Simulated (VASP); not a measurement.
Here is a VASP 6.6.1 calculation.

Contents of INCAR:

```
SYSTEM = HfGe
PREC = Accurate
ENCUT = 500
EDIFF = 1E-7
ISMEAR = 0
SIGMA = 0.01
LREAL = .FALSE.
LASPH = .TRUE.
NELM = 120
ALGO = Normal
ISIF = 3
LWAVE = .FALSE.
LCHARG = .FALSE.
GGA = PS
IBRION = 2
NSW = 100
EDIFFG = -0.005
GGA_COMPAT = .FALSE.
NELMIN = 4
```

File KPOINTS:

```
Automatic mesh
0
G
  10 10 10
  0 0 0
```

POSCAR

```
HfGe
1.0
    0.0000000000      3.0104955685      3.0104955685
    3.0104955685      0.0000000000      3.0104955685
    3.0104955685      3.0104955685      0.0000000000
Hf Ge
1 1
Direct
    0.0000000000      0.0000000000      0.0000000000
    0.2500000000      0.2500000000      0.2500000000
```

Potentials or basis: VASP PAW PBE potentials, release 64 (Hf_pv, Ge_d).

Run with:

```console
$ cat potpaw_PBE.64/Hf_pv/POTCAR potpaw_PBE.64/Ge_d/POTCAR > POTCAR
$ mpirun -np 1 vasp_std > vasp.out
```

**Question.** Estimate the relaxed volume.

**Answer.** 27.17 Å³/atom.

**Question.** What does it give for the band gap on the k mesh?

**Answer.** 0.07 eV.

**Question.** What does it give for the relaxed cell?

**Answer.** a = 4.251 Å, b = 4.251 Å, c = 4.251 Å, α = 60.00°, β = 60.00°, γ = 60.00°.

**Question.** Predict the space group after relaxing (to 0.1 Å).

**Answer.** F-43m (No. 216).

The path:
| step | energy change (eV) | largest force (eV/Å) | pressure (GPa) | volume (Å³) |
| --- | --- | --- | --- | --- |
| 1 | 0.0000 | 0.0000 | -0.30 | 54.57 |
| 2 | -0.0001 | 0.0000 | 0.23 | 54.16 |
| 3 | -0.0002 | 0.0000 | 0.00 | 54.33 |

Caveat: the PAW data sets were made with another functional, which shifts forces and pressure a little; spin-orbit coupling is left out, which moves the levels of the heavy elements. A k mesh can miss the band edges.

Timing: the PBEsol cell relaxation behind this (2 atoms in its input) took 50 s on one MPI rank of Intel Xeon 8481C. The host was shared with other jobs.
